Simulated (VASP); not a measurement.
# Hf8HO16 (a cell with a defect) in VASP: further runs

Runs on Hf8HO16 (a cell with a defect). Level: PBE. Tasks: single point.

All numbers are computed with VASP 6.6.1; they aren't measurements. Logs are shortened: lines on timing, memory, paths and dates and some standing lists are left out, and cuts for length are marked.

### Step 1. The cell of the first run

The cell holds a defect, 25 atoms: a = 7.328 Å, b = 7.328 Å, c = 7.328 Å, α = 121.07°, β = 121.07°, γ = 88.16°.

### Step 2. Single point, PBE

INCAR reads:

```
PREC     = Accurate       # precision mode
ENCUT    = 520            # plane-wave cutoff, eV
EDIFF    = 1E-6           # SCF threshold, eV
ISMEAR   = -1             # smearing method
SIGMA    = 0.01           # smearing width, eV
LREAL    = False          # projectors in reciprocal space
LASPH    = True           # aspherical terms in the spheres
NELM     = 120            # most SCF steps
ALGO     = Normal         # electronic algorithm
ISIF     = 2              # what is computed and relaxed
LWAVE    = False          # write WAVECAR
LCHARG   = False          # write CHGCAR
GGA      = PE             # functional
NELECT   = 178.0        
NBANDS   = 106            # bands
GGA_COMPAT= False
```

KPOINTS reads:

```
Automatic mesh
0
Gamma
  1 1 1
  0.25 0.25 0.25
```

POSCAR reads:

```
Hf8HO16
1.0
   -3.6047748000      3.6047748000      5.2647067900
    3.6047748000     -3.6047748000      5.2647067900
    3.6047748000      3.6047748000     -5.2647067900
Hf O H
8 16 1
Direct
    0.0285664302      0.0524079165      0.5376715618
    0.0208057458      0.4991427496      0.0513009778
    0.5143559983      0.0014802634      0.0438120814
    0.5240355805      0.5438557068      0.5321204587
   -0.0006102254     -0.0051423960      0.0177653877
    0.0466141631      0.5345524312      0.5138502594
    0.5451413458      0.0319343310      0.5407356127
    0.4895939627      0.5113536125      0.0304876533
    0.1228007438      0.4040324629      0.7953848439
    0.0011891460      0.8214331249      0.1754303746
    0.5077955990      0.3220483271      0.1826404311
    0.6166990429      0.9031095509      0.7887303492
    0.3650473052      0.1765738211      0.6824909107
    0.3959675299      0.6738014892      0.2869666541
    0.8884166584      0.1793851711      0.2917093156
    0.8614668307      0.6701386017      0.6649702628
    0.1796381734      0.3400912658      0.2667784145
    0.1703699591      0.9117124619      0.7421232917
    0.6750984925      0.3715409722      0.6822805259
    0.6809017573      0.8822816460      0.2863267024
    0.3309206635     -0.0055727603      0.1894395477
    0.3992575738      0.6212996214      0.7819026824
    0.8899887416      0.1259511927      0.7854472047
    0.8077060218      0.4906124559      0.1626314845
    0.1826314341     -0.3203028065     -0.5719484833
```

Potentials or basis: VASP PAW PBE potentials, release 64 (Hf_pv, O, H).

Command:

```
> cat potpaw_PBE.64/Hf_pv/POTCAR potpaw_PBE.64/O/POTCAR potpaw_PBE.64/H/POTCAR > POTCAR
> mpirun -np 1 vasp_std > vasp.out
```

OUTCAR:

```text
PREC = Accurate
   ENCUT = 520
   EDIFF = 1E-6
   ISMEAR = -1
   LREAL = False
   LASPH = True
   NELM = 120
   ISIF = 2
   GGA = PE
   NELECT = 178.0

 ion  position               nearest neighbor table
   1  0.029  0.052  0.538-  18 2.08  20 2.10   9 2.10  13 2.12  10 2.19  15 2.22  23 2.34   8 3.37
                             3 3.47   5 3.50   2 3.52   7 3.56   6 3.64   6 3.71   2 3.75   7 3.77
   2  0.021  0.499  0.051-  25 1.93  10 2.08  24 2.12   9 2.15  23 2.22  19 2.25  17 2.26  14 2.29
                             6 3.17   4 3.41   7 3.46   1 3.52   8 3.52   5 3.58   1 3.75   5 3.76
   3  0.514  0.001  0.044-  11 2.03  21 2.12  18 2.13  12 2.14  20 2.17  22 2.26  15 2.27   7 3.42
                             6 3.44   1 3.47   4 3.55   8 3.55   5 3.65   5 3.68   4 3.70   1 3.78
   4  0.524  0.544  0.532-  19 2.03  17 2.14  12 2.15  11 2.15  16 2.16  14 2.23  22 2.27   5 3.40
                             2 3.41   8 3.43   6 3.43   3 3.55   7 3.55   3 3.70   7 3.78   2 3.84
   5  0.999  0.995  0.018-  21 2.08  17 2.11  10 2.11  16 2.12  23 2.17  12 2.29  15 2.31  18 2.70
                             4 3.40   1 3.50   7 3.51   2 3.58   6 3.60   3 3.65   6 3.68   3 3.68
   6  0.047  0.535  0.514-  25 1.98  24 2.08  16 2.09  22 2.13  15 2.15  18 2.25  17 2.31   9 2.51
                             2 3.17   4 3.43   3 3.44   8 3.58   5 3.60   1 3.64   5 3.68   8 3.71
   7  0.545  0.032  0.541-  13 2.03  23 2.06  21 2.07  14 2.14  19 2.16  12 2.29  20 2.32   3 3.42
                             2 3.46   5 3.51   8 3.54   4 3.55   1 3.56   8 3.71   5 3.73   1 3.77
   8  0.490  0.511  0.030-  24 2.05  14 2.10  11 2.15  13 2.15  22 2.15   9 2.18  20 2.27   1 3.37
                             4 3.43   2 3.52   7 3.54   3 3.55   6 3.58   6 3.71   7 3.71   3 3.78
   9  0.123  0.404  0.795-   1 2.10   2 2.15   8 2.18   6 2.51
  10  0.001  0.821  0.175-   2 2.08   5 2.11   1 2.19
  11  0.508  0.322  0.183-   3 2.03   4 2.15   8 2.15
  12  0.617  0.903  0.789-   3 2.14   4 2.15   7 2.29   5 2.29
  13  0.365  0.177  0.682-   7 2.03   1 2.12   8 2.15
  14  0.396  0.674  0.287-   8 2.10   7 2.14   4 2.23   2 2.29
  15  0.888  0.179  0.292-   6 2.15   1 2.22   3 2.27   5 2.31
  16  0.861  0.670  0.665-   6 2.09   5 2.12   4 2.16
  17  0.180  0.340  0.267-   5 2.11   4 2.14   2 2.26   6 2.31
  18  0.170  0.912  0.742-   1 2.08   3 2.13   6 2.25   5 2.70
  19  0.675  0.372  0.682-   4 2.03   7 2.16   2 2.25
  20  0.681  0.882  0.286-   1 2.10   3 2.17   8 2.27   7 2.32
  21  0.331  0.994  0.189-   7 2.07   5 2.08   3 2.12
  22  0.399  0.621  0.782-   6 2.13   8 2.15   3 2.26   4 2.27
  23  0.890  0.126  0.785-   7 2.06   5 2.17   2 2.22   1 2.34
  24  0.808  0.491  0.163-   8 2.05   6 2.08   2 2.12
  25  0.183  0.680  0.428-   2 1.93   6 1.98

  LATTYP: Found a body centered tetragonal cell.
 ALAT       =     7.2095496000
 C/A-ratio  =     1.4604814675

  Lattice vectors:

 A1 = (  -3.6047748000,   3.6047748000,   5.2647067900)
 A2 = (   3.6047748000,  -3.6047748000,   5.2647067900)
 A3 = (   3.6047748000,   3.6047748000,  -5.2647067900)

Analysis of symmetry for initial positions (statically):
[... 162 lines left out ...]
   ISMEAR =    -1;   SIGMA  =   0.01  broadening in eV -4-tet -1-fermi 0-gaus
   EFERMI_NEDOS =   21; number of points for ismear=-14 and -15
   IALGO  =     38    algorithm
   IMIX   =      4    mixing-type and parameters
     AMIX     =   0.40;   BMIX     =  1.00
     AMIX_MAG =   1.60;   BMIX_MAG =  1.00
  volume/ion in A,a.u.               =      10.95        73.87
  Fermi-wavevector in a.u.,A,eV,Ry     =   1.418463  2.680506 27.375429  2.012037
  Thomas-Fermi vector in A             =   2.539586
   LORBIT       =      0    0 simple, 1 ext, 2 COOP (PROOUT), +10 PAW based schemes
   GGA     = PE    functional components
   LHFCALC =     F    Hartree Fock is set to
   AEXX    =    0.0000 exact exchange contribution
   IVDW    =     0    specifies the selected vdW correction
   LEPSILON=     F    determine dielectric tensor
   LRPA    =     F    only Hartree local field effects (RPA)
 non-spin polarized calculation
  energy-cutoff  :      520.00
  volume of cell :      273.65
 maximum number of plane-waves:      7352
 NGX is ok and might be reduce to    54
   NGX = 27   NGY = 27   NGZ = 27

 number of electron     178.0000000 magnetization

 Free energy of the ion-electron system (eV)
  ---------------------------------------------------
  ext. energy  EPLUGINS =         0.00000000
  ---------------------------------------------------
  free energy    TOTEN  =      -239.69556722 eV

  energy without entropy =     -239.69556722  energy(sigma->0) =     -239.69556722

 E-fermi :   4.4417     XC(G=0): -11.6797

 val. band max:        4.1100404602   @ k =   0.2500   0.2500   0.2500
 cond. band min:       7.8465223015   @ k =   0.2500   0.2500   0.2500
 fundamental gap:      3.7364818413
 Fermi energy:         4.4416804399

 k-point     1 :       0.2500    0.2500    0.2500
  band No.  band energies     occupation
      1     -26.2926      2.00000
      2     -26.2690      2.00000
      3     -26.2222      2.00000
      4     -26.1958      2.00000
      5     -26.1657      2.00000
      6     -26.1583      2.00000
[... 93 lines left out ...]
    100       9.1687      0.00000
    101       9.2391      0.00000
 [bands above 101 left out]

------------------------ aborting loop because EDIFF is reached ----------------------------------------

  FORCE on cell =-STRESS in cart. coord.  units (eV):
  Direction    XX          YY          ZZ          XY          YZ          ZX
  --------------------------------------------------------------------------------------
  -------------------------------------------------------------------------------------
  Total        6.4875657      6.0085076      7.9276633      2.0341677      0.8015384      0.8602312
  in kB       37.9841050     35.1792633     46.4157444     11.9098660      4.6929344      5.0365753
  external PRESSURE =      39.8597042 kB  Pullay stress =       0.0000000 kB

 VOLUME and BASIS-vectors are now :
 -----------------------------------------------------------------------------
  energy-cutoff  :      520.00
  volume of cell :      273.65
      direct lattice vectors                 reciprocal lattice vectors
    -3.604774800  3.604774800  5.264706790     0.000000000  0.138704920  0.094972051
     3.604774800 -3.604774800  5.264706790     0.138704920  0.000000000  0.094972051
     3.604774800  3.604774800 -5.264706790     0.138704920  0.138704920  0.000000000

 POSITION                                       TOTAL-FORCE (eV/Angst)
 -----------------------------------------------------------------------------------
      2.02413      1.85224     -2.40438         0.008588     -0.011849      0.042173
      1.90923     -1.53937      2.46729        -0.021192     -0.038240     -0.054761
     -1.69087      2.00673      2.48507         0.011386     -0.036456     -0.066190
      1.98962      1.84673      2.82068        -0.050709     -0.018384      0.042066
      0.04770      0.08038     10.40560        -0.016241     -0.001670      0.005163
      3.61122      0.09341      0.35440        -0.021979     -0.034243      0.009858
[... 17 lines left out ...]
     -0.55680      1.72930      5.97906         0.029547      0.030571      0.036597
      3.33484     -0.24878      2.28634        -0.015486      0.000780     -0.020539
 -----------------------------------------------------------------------------------
    total drift:                                0.000150      0.000083      0.000280

  FREE ENERGIE OF THE ION-ELECTRON SYSTEM (eV)
  ---------------------------------------------------
  free  energy   TOTEN  =      -239.6955672155 eV

  energy  without entropy=     -239.6955672155  energy(sigma->0) =     -239.69556722
```

OSZICAR:

```text
N       E                     dE             d eps       ncg     rms          rms(c)
DAV:   1     0.123405142471E+04    0.12341E+04   -0.10126E+05   212   0.168E+03
DAV:   2    -0.197689433220E+03   -0.14317E+04   -0.13856E+04   262   0.440E+02
DAV:   3    -0.282862800749E+03   -0.85173E+02   -0.84770E+02   248   0.984E+01
DAV:   4    -0.284355219615E+03   -0.14924E+01   -0.14887E+01   248   0.138E+01
DAV:   5    -0.284391525174E+03   -0.36306E-01   -0.36266E-01   248   0.191E+00    0.146E+02
DAV:   6    -0.240307853492E+03    0.44084E+02   -0.24169E+02   256   0.449E+01    0.123E+02
DAV:   7    -0.239774179290E+03    0.53367E+00   -0.14241E+01   248   0.133E+01    0.737E+01
DAV:   8    -0.239798805089E+03   -0.24626E-01   -0.15192E+00   240   0.455E+00    0.158E+01
DAV:   9    -0.239698452421E+03    0.10035E+00   -0.46765E-01   232   0.241E+00    0.532E+00
DAV:  10    -0.239695123105E+03    0.33293E-02   -0.27204E-02   256   0.576E-01    0.178E+00
DAV:  11    -0.239695262473E+03   -0.13937E-03   -0.51908E-03   240   0.291E-01    0.590E-01
DAV:  12    -0.239695485730E+03   -0.22326E-03   -0.95977E-04   280   0.126E-01    0.103E-01
DAV:  13    -0.239695539484E+03   -0.53754E-04   -0.24215E-04   240   0.571E-02    0.747E-02
DAV:  14    -0.239695559079E+03   -0.19595E-04   -0.21210E-05   232   0.200E-02    0.315E-02
DAV:  15    -0.239695567331E+03   -0.82517E-05   -0.12692E-05   208   0.133E-02    0.221E-02
DAV:  16    -0.239695567216E+03    0.11545E-06   -0.10237E-06   152   0.540E-03
   1 F= -.23969557E+03 E0= -.23969557E+03  d E =-.273008E-14
```

stdout:

```text
POSCAR found type information on POSCAR HfO H
 POSCAR found :  3 types and      25 ions
 scaLAPACK will be used
 -----------------------------------------------------------------------------
|                                                                             |
|                                                                             |
|     You have a (more or less) 'large supercell' and for larger cells it     |
|     might be more efficient to use real-space projection operators.         |
|     Therefore, try LREAL= Auto in the INCAR file.                           |
|     Mind: For very accurate calculation, you might also keep the            |
|     reciprocal projection scheme (i.e. LREAL=.FALSE.).                      |
|                                                                             |
 -----------------------------------------------------------------------------

 LDA part: xc-table for (Slater+PW92), standard interpolation
 POSCAR, INCAR and KPOINTS ok, starting setup
 FFT: planning ... GRIDC
 FFT: planning ... GRID_SOFT
 FFT: planning ... GRID
 WAVECAR not read
 entering main loop
 the old and the new charge density differ
 old charge density:   177.00000 new  178.00000
    0.146E+02
```

Wall time 1.7 min (1 thread of Intel Xeon (Emerald Rapids), shared host); peak memory 0.42 GiB.

Results:

```
Free energy   : -239.6956 eV
Largest force : 0.087 eV/Å
```

Forces in eV/Å, atoms in the order of the input:
```
Hf   0.009 -0.012  0.042
Hf  -0.021 -0.038 -0.055
Hf   0.011 -0.036 -0.066
Hf  -0.051 -0.018  0.042
Hf  -0.016 -0.002  0.005
Hf  -0.022 -0.034  0.010
Hf  -0.027 -0.027  0.056
Hf  -0.021 -0.002 -0.077
O   -0.024  0.078 -0.031
O   -0.015  0.016  0.024
O   -0.001  0.009  0.011
O   -0.018  0.030 -0.016
O    0.009 -0.007 -0.019
O   -0.005  0.042  0.005
O    0.003  0.042 -0.004
O    0.040  0.009 -0.007
O    0.039 -0.017  0.011
O   -0.036 -0.009  0.049
O    0.004 -0.027 -0.017
O    0.037 -0.001  0.030
O    0.018  0.017  0.025
O    0.031 -0.027 -0.007
O    0.041 -0.015 -0.028
O    0.030  0.031  0.037
H   -0.015  0.001 -0.021
```

Caveat: the k points lie up to 1.06 Å⁻¹ apart, too coarse for converged energies, forces and pressures; the cell carries a net charge on a neutralising background, which shifts energy and pressure; the cell is charged against a uniform background, so pressure and absolute levels hang on convention; spin-orbit coupling is left out, which moves the levels of the heavy elements.

### Step 3. Single point, PBE

INCAR reads:

```
SYSTEM = Hf8HO16
PREC = Accurate
ENCUT = 520
EDIFF = 1E-6
ISMEAR = -1
SIGMA = 0.01
LREAL = .FALSE.
LASPH = .TRUE.
NELM = 120
ALGO = Normal
ISIF = 2
LWAVE = .FALSE.
LCHARG = .TRUE.
GGA = PE
LELF = .TRUE.
LVHAR = .TRUE.
NELECT = 176.0
NBANDS = 106
GGA_COMPAT = .FALSE.
```

KPOINTS is that of step 2.

POSCAR reads:

```
Hf8HO16
1.0
   -3.6047748000      3.6047748000      5.2647067900
    3.6047748000     -3.6047748000      5.2647067900
    3.6047748000      3.6047748000     -5.2647067900
Hf O H
8 16 1
Direct
    0.0048325783     -0.0109181555      0.5316611875
    0.0169599778      0.5523558827      0.0302847720
    0.5259240970      0.0356983074      0.0284922770
    0.5217021850      0.4923505630      0.5497114696
    0.0368770614      0.0124091530      0.0273371976
   -0.0058712627      0.5017501863      0.5299124950
    0.4911041546      0.0017449760      0.5297200440
    0.5425311657      0.5232123779      0.0319166616
   -0.0010650845      0.3136712373      0.6773763513
    0.1102986732      0.9024471088      0.2820152169
    0.6074099782      0.3993598935      0.2817109461
    0.5004713616      0.8102160284      0.6761837594
    0.3823947275      0.1678468761      0.7835796333
    0.3573321173      0.6728044460      0.1716868270
    0.8653142445      0.1801313398      0.1743414147
    0.8808720793      0.6657081524      0.7829307445
    0.1849673392      0.3537729978      0.1578303634
    0.1711141564      0.8820085629      0.7866854204
    0.6723704026      0.3809818758      0.7879445127
    0.6776024034      0.8569449266      0.1734729728
    0.3986056234      0.1155254409      0.2864270139
    0.3138845429      0.4934024640      0.6686890497
    0.8143154862     -0.0052036901      0.6755124155
    0.9074285805      0.6088374965      0.2831470628
    0.2759706904      0.3343030429      0.0903066766
```

Potentials or basis: VASP PAW PBE potentials, release 64 (Hf_pv, O, H).

Command:

```
> cat potpaw_PBE.64/Hf_pv/POTCAR potpaw_PBE.64/O/POTCAR potpaw_PBE.64/H/POTCAR > POTCAR
> mpirun -np 1 vasp_std > vasp.out
```

Run time: 2 min. Hardware: 1 thread of Intel Xeon 8481C, shared host; peak memory 0.42 GiB.

Results (log left out):

```
Free energy   : -252.1267 eV
Largest force : 0.138 eV/Å
```

Forces on the atoms (eV/Å):
```
Hf  -0.024 -0.036 -0.043
Hf  -0.012 -0.053  0.056
Hf  -0.050 -0.028  0.049
Hf   0.004  0.009 -0.044
Hf  -0.031 -0.023  0.024
Hf  -0.038 -0.004 -0.035
Hf  -0.022 -0.013 -0.044
Hf  -0.029 -0.030  0.052
O   -0.003  0.008  0.023
O   -0.034  0.028 -0.015
O   -0.014  0.034 -0.021
O    0.016  0.014  0.023
O   -0.002  0.048  0.017
O    0.006  0.010 -0.021
O    0.003  0.022 -0.026
O    0.011  0.055 -0.013
O    0.083 -0.021 -0.109
O    0.047 -0.004  0.012
O    0.056 -0.024  0.044
O    0.011 -0.001 -0.021
O    0.041 -0.002 -0.024
O    0.011 -0.004  0.025
O    0.006  0.002  0.020
O    0.035 -0.005 -0.014
H   -0.071  0.019  0.085
```

Levels at points of the mesh, in eV from the Fermi level:
| k point | band 86 | band 87 | band 88 | band 89 | band 90 | band 91 |
| --- | --- | --- | --- | --- | --- | --- |
| (0.25, 0.25, 0.25) | -0.47 | -0.43 | -0.25 | 4.40 | 4.57 | 4.61 |

Caveat: the k points lie up to 1.06 Å⁻¹ apart, too coarse for converged energies, forces and pressures; the cell carries a net charge on a neutralising background, which shifts energy and pressure; the cell is charged against a uniform background, so pressure and absolute levels hang on convention; spin-orbit coupling is left out, which moves the levels of the heavy elements.

### Step 4. Single point, PBE

INCAR reads:

```
SYSTEM = Hf8HO16
PREC = Accurate ; ENCUT = 520
EDIFF = 1E-6 ; ISMEAR = -1
SIGMA = 0.01 ; LREAL = .FALSE.
LASPH = .TRUE. ; NELM = 120
ALGO = Normal ; ISIF = 2
LWAVE = .FALSE. ; LCHARG = .FALSE.
GGA = PE ; NELECT = 178.0
NBANDS = 106 ; GGA_COMPAT = .FALSE.
```

KPOINTS reads:

```
Automatic mesh
0
Gamma
  2 2 2
  0.5 0.5 0.5
```

POSCAR reads:

```
Hf8HO16
1.0
   -3.6047748000      3.6047748000      5.2647067900
    3.6047748000     -3.6047748000      5.2647067900
    3.6047748000      3.6047748000     -5.2647067900
Hf O H
8 16 1
Direct
    0.0319804600      0.0536434800      0.5524812300
    0.0098195200      0.4895162300      0.0329899900
    0.5107466700     -0.0131866500      0.0389348000
    0.5308531600      0.5437295400      0.5449426600
   -0.0029224600      0.0101042400      0.0418317300
    0.0198747600      0.5244195400      0.5186646700
    0.5424287700      0.0206545200      0.5317898600
    0.4689691700      0.4810464400      0.0153018200
    0.0886134800      0.4282111300      0.7676396600
    0.0087092900      0.8121294500      0.1833021700
    0.5729997100      0.3316544600      0.2428168400
    0.6068897100      0.9055430700      0.7874318200
    0.3565813300      0.1735684000      0.6643595100
    0.3841203900      0.6621245400      0.2830506100
    0.8969749300      0.1609650500      0.2865199200
    0.8599048700      0.6964610300      0.6903376100
    0.1735716500      0.3871159900      0.2899534400
    0.1757536700      0.8557797800      0.6768010800
    0.6763225000      0.3619380800      0.6836788800
    0.6742481900      0.8928299600      0.2967486900
    0.3189454200      0.0073766900      0.1837011600
    0.4051496400      0.6138764000      0.7929566700
    0.8924661100      0.1145297600      0.7880818400
    0.8052189900      0.4963798300      0.1660405200
    0.2460971600      0.2507575400     -0.0702572700
```

Command:

```
> cat potpaw_PBE.64/Hf_pv/POTCAR potpaw_PBE.64/O/POTCAR potpaw_PBE.64/H/POTCAR > POTCAR
> mpirun -np 1 vasp_std > vasp.out
```

It took 4.9 min on 1 thread of Oxide Virtual Turin-like, shared host; peak memory 0.44 GiB.

It converged, with:

- Free energy: -239.2599 eV
- Largest force: 0.247 eV/Å

Forces on the atoms (eV/Å):
```
Hf   0.151  0.061  0.034
Hf  -0.055  0.029  0.003
Hf  -0.049  0.148  0.084
Hf   0.142  0.021 -0.071
Hf   0.023  0.012 -0.035
Hf   0.092  0.122 -0.195
Hf  -0.014  0.037 -0.059
Hf  -0.043  0.056 -0.018
O   -0.134 -0.088 -0.092
O    0.047 -0.026 -0.058
O    0.105 -0.015 -0.137
O   -0.170 -0.025  0.053
O    0.164 -0.064  0.046
O   -0.146  0.041  0.048
O   -0.078 -0.059  0.006
O    0.102 -0.031  0.203
O    0.021 -0.126  0.029
O   -0.066  0.098  0.018
O   -0.028  0.080  0.088
O    0.072 -0.165  0.047
O   -0.069  0.062 -0.044
O   -0.036 -0.092 -0.051
O    0.059 -0.159 -0.007
O   -0.100  0.064  0.046
H    0.012  0.020  0.061
```

Levels at points of the mesh, in eV from the Fermi level:
```csv
k point,band 85,band 86,band 87,band 88,band 89,band 90,band 91,band 92,band 93,band 94
"(0.25, 0.25, 0.25)",-1.55,-1.45,-1.40,-1.32,-0.35,3.38,3.48,3.63,3.80,4.01
```

Caveat: the cell carries a net charge on a neutralising background, which shifts energy and pressure; the cell is charged against a uniform background, so pressure and absolute levels hang on convention; spin-orbit coupling is left out, which moves the levels of the heavy elements.

(Continued in part 2 of 2.)
